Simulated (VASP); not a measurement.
Write the native input for VASP 6.6.1 that does the following.

- Task: single point
- Functional: r2SCAN
- Potentials or basis: VASP PAW PBE potentials, release 64 (Ga_d, N)
- Cutoff: 520 eV
- k mesh: 12 × 12 × 12
- Occupations: gaussian, width 0.05 eV
- Spin: no spin polarisation
- Dipole correction: no
- Further INCAR settings: ALGO = Normal; EDIFF = 1e-07; NBANDS = 16

The system is GaN.

```
Ga N
1.0
     0.28275    2.40338    2.40338
     2.40338    0.28275    2.40338
     2.40338    2.40338    0.28275
Ga N
1 1
Direct
  0.00000 0.00000 0.00000
  0.75000 0.75000 0.75000
```

This cell differs from its parent crystal: ratio of the length along [111] to the lengths across it x 1.2, volume and fractional coordinates fixed.

One way to write it, as run:

POSCAR

```
GaN
1.0
    0.2827500350      2.4033752978      2.4033752978
    2.4033752978      0.2827500350      2.4033752978
    2.4033752978      2.4033752978      0.2827500350
Ga N
1 1
Direct
    0.0000000000      0.0000000000      0.0000000000
    0.7500000000      0.7500000000      0.7500000000
```

INCAR.step1

```
SYSTEM = GaN
PREC = Accurate
ENCUT = 520
ISMEAR = 0
SIGMA = 0.05
LREAL = .False.
LASPH = .True.
NELM = 80
NBANDS = 16
GGA = PE
ALGO = Normal
EDIFF = 1E-4
LWAVE = .True.
LCHARG = .False.
```

INCAR.step2

```
SYSTEM = GaN
PREC = Accurate
ENCUT = 520
EDIFF = 1E-7
ISMEAR = 0
SIGMA = 0.05
LREAL = .False.
LASPH = .True.
NELM = 80
ALGO = Normal
ISIF = 2
LWAVE = .False.
LCHARG = .False.
METAGGA = R2SCAN
LMIXTAU = .True.
NBANDS = 16
ISTART = 1
```

KPOINTS

```
regular mesh
0
Gamma
  12 12 12
  0 0 0
```

Potentials or basis: VASP PAW PBE potentials, release 64 (Ga_d, N).

Launch:

```sh
$ cat potpaw_PBE.64/Ga_d/POTCAR potpaw_PBE.64/N/POTCAR > POTCAR
$ cp INCAR.step1 INCAR
$ mpirun -np 1 vasp_std > vasp.out
$ cp INCAR.step2 INCAR
$ mpirun -np 1 vasp_std > vasp.out
```

It gave:

The pressure is 8.4 GPa and the largest force is 0.613 eV/Å. The band gap on the k mesh is 0.82 eV, direct.

Caveat: the PAW data sets were made with another functional, which shifts forces and pressure a little.

Run time: 3.9 min on 1 thread of Intel(R) Xeon(R) Platinum 8559C (Emerald Rapids), with other jobs on the host, peak memory 0.21 GiB.
